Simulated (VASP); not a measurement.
Here is a VASP 6.6.1 calculation.

The input INCAR:

```
PREC = Accurate ; ENCUT = 600
EDIFF = 1E-6 ; ISMEAR = 1
SIGMA = 0.0456 ; LREAL = F
LASPH = T ; NELM = 120
ALGO = Normal ; ISIF = 2
LWAVE = F ; LCHARG = F
GGA = PE ; NBANDS = 16
GGA_COMPAT = F
```

The input KPOINTS:

```
Automatic mesh
0
Gamma
  5 5 5
```

Contents of POSCAR:

```
Mg2Ge
1.0
    0.0000000000      3.1890000000      3.1890000000
    3.1890000000      0.0000000000      3.1890000000
    3.1890000000      3.1890000000      0.0000000000
Mg Ge
2 1
Direct
    0.2500000000      0.2500000000      0.2500000000
    0.7650000000      0.7500000000      0.7500000000
    0.0000000000      0.0000000000      0.0000000000
```

Potentials or basis: VASP PAW PBE potentials, release 64 (Mg, Ge_d).

Launch:

```sh
$ cat potpaw_PBE.64/Mg/POTCAR potpaw_PBE.64/Ge_d/POTCAR > POTCAR
$ mpirun -np 1 vasp_std > vasp.out
```

Q: Predict the largest force.

A: 0.281 eV/Å.

Q: Estimate the band gap on the k mesh.

A: 0.32 eV, indirect (least direct gap 0.99 eV).

Stress tensor (GPa, compression positive):
```
0.83 0.18 0.18
0.18 0.86 0.03
0.18 0.03 0.86
```

A k mesh can miss the band edges.

Timing: the PBE single point behind this (3 atoms in its input) needed 22 s of wall time on one MPI rank of Intel Xeon Platinum 8559C (Emerald Rapids). The host was shared with other jobs.
